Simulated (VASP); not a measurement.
A run of VASP 6.6.1 is set up as follows.

INCAR

```
SYSTEM = SiO2
  PREC = Accurate
  ENCUT = 600
  EDIFF = 1E-6
  ISMEAR = 0
  SIGMA = 0.02
  LREAL = .FALSE.
  LASPH = .TRUE.
  NELM = 120
  ALGO = Normal
  ISIF = 2
  LWAVE = .FALSE.
  LCHARG = .FALSE.
  GGA = CA
  NBANDS = 44
  GGA_COMPAT = .FALSE.
```

File KPOINTS:

```
Automatic mesh
0
G
  4 6 6
  0 0 0
```

POSCAR

```
SiO2
1.0
    7.7550883246      0.0000000000      0.0000000000
    0.0000000000      4.0931823816      2.1651414808
    0.0000000000     -4.0931823816      2.1651414808
Si O
4 8
Direct
    0.9351513671      0.6630941734      0.3462496092
    0.4351513671      0.3462496092      0.6630941734
    0.5648486329      0.6630941734      0.3462496092
    0.0648486329      0.3462496092      0.6630941734
    0.0000000000      0.6906040200      0.6906040200
    0.5746157470      0.0484882545      0.4310730223
    0.2500000000      0.2132723450      0.4817144859
    0.4253842530      0.4310730223      0.0484882545
    0.7500000000      0.4817144859      0.2132723450
    0.0746157470      0.4310730223      0.0484882545
    0.5000000000      0.6906040200      0.6906040200
    0.9253842530      0.0484882545      0.4310730223
```

Potentials or basis: VASP PAW LDA potentials, release 64 (Si, O).

Launch:

```bash
$ cat potpaw_LDA.64/Si/POTCAR potpaw_LDA.64/O/POTCAR > POTCAR
$ mpirun -np 1 vasp_std > vasp.out
```

Question: What does it give for the band gap on the k mesh?

Answer: 6.23 eV (least direct gap 6.41 eV).

Question: Estimate the pressure.

Answer: 10.6 GPa.

Question: What does it give for the largest force?

Answer: 0.068 eV/Å.

Stress tensor (GPa, compression positive):
```
10.64  0.00  0.00
 0.00 10.67  0.00
 0.00  0.00 10.53
```

Caveat: the cell stands under pressure. A k mesh can miss the band edges.

Cost: the LDA single point behind this (12 atoms in its input) took 3.8 min on one MPI rank of virtual AMD Turin. The host was shared with other jobs.
